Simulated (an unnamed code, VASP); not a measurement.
## BeTe in VASP and in the unnamed code

```xyz
2
Lattice="0.0000 2.8286 2.8286 2.8286 0.0000 2.8286 2.8286 2.8286 0.0000" Properties=species:S:1:pos:R:3 pbc="T T T"
Be    0.0000    0.0000    0.0000
Te    1.4143    1.4143    1.4143
```

Alike in both runs: task single point; functional PBE; k mesh 8 × 8 × 8; non-collinear spin, spin-orbit coupling.

```csv
,VASP,unnamed code
version,VASP 6.6.1,unnamed code
potentials or method,"VASP PAW PBE potentials, release 64 (Be, Te)","plane waves, PAW"
plane-wave cutoff (eV),520,420
occupations,"gaussian, width 0.01 eV",fixed
valence electrons in the cell,8,18
```

```tsv
	VASP	unnamed code	unnamed code less VASP
pressure (GPa)	0.4	0.2	-0.16
```

VASP's potentials hold 8 valence electrons a cell and the unnamed code's 18, so a difference there can come from the potentials and not from the codes.

Cost of the runs:

- unnamed code: 5.3 s of wall time on 2 threads of an Arm Neoverse V2, started by `dft run input.yaml --threads 2 --pin off --max-ram 2211MiB --backend cpu --events-out ev --progress --plain --runs-dir out`.

Each run was timed once on a shared host, so it is rough. A run may also have computed things that aren't shown. The unnamed code was a development build. These times show the scale of the cost.
